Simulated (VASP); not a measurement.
**KCl: single point with r2SCAN**

Crystal: KCl.

```
K Cl
1.0
     0.00000    2.95899    3.20034
     2.95899    0.00000    3.20034
     2.95899    2.95899    0.00000
K Cl
1 1
Direct
  0.00000 0.00000 0.00000
  0.50000 0.50000 0.50000
```

This cell differs from its parent crystal: epitaxial xy strain -5.9%.

```yaml
Program: VASP 6.6.1
Task: single point
Functional: r2SCAN
Potentials_or_basis: VASP PAW PBE potentials, release 64 (K_sv, Cl)
Cutoff: 520 eV
k_mesh: 8 × 8 × 8
Occupations: gaussian, width 0.01 eV
Spin: no spin polarisation
Dipole_correction: no
Further_INCAR_settings: ALGO = Normal; EDIFF = 1e-06; NBANDS = 15
```

| Property | Result |
| --- | --- |
| Pressure | 3.1 GPa |
| Band gap on the k mesh | 6.14 eV |

Stress tensor (GPa, compression positive):
```
 4.72  0.00  0.00
 0.00  4.72  0.00
 0.00  0.00 -0.09
```

Levels at points of the mesh, in eV from the valence-band top:
| k point | band 4 | band 5 | band 6 | band 7 | band 8 | band 9 | band 10 | band 11 | band 12 | band 13 |
| --- | --- | --- | --- | --- | --- | --- | --- | --- | --- | --- |
| (0.00, 0.00, 0.00) | -10.75 | -10.75 | -0.10 | 0.00 | 0.00 | 6.14 | 8.67 | 9.22 | 9.22 | 10.00 |
| (0.50, 0.00, 0.00) | -10.74 | -10.41 | -1.29 | -0.47 | -0.46 | 8.38 | 9.59 | 11.62 | 11.68 | 12.23 |
| (0.50, 0.50, 0.00) | -10.81 | -10.81 | -0.88 | -0.20 | -0.20 | 6.96 | 9.72 | 11.01 | 11.13 | 11.96 |
| (0.50, 0.00, 0.50) | -10.87 | -10.82 | -0.70 | -0.34 | -0.29 | 6.84 | 9.66 | 11.40 | 11.44 | 12.02 |

It took 80 s on 1 thread of Intel(R) Xeon(R) Platinum 8559C (Emerald Rapids), with other jobs on the host, peak memory 0.21 GiB.

Caveat: the cell differs from its parent crystal (epitaxial xy strain -5.9%); the cell stands under pressure; the PAW data sets were made with another functional, which shifts forces and pressure a little. A k mesh can miss the band edges.
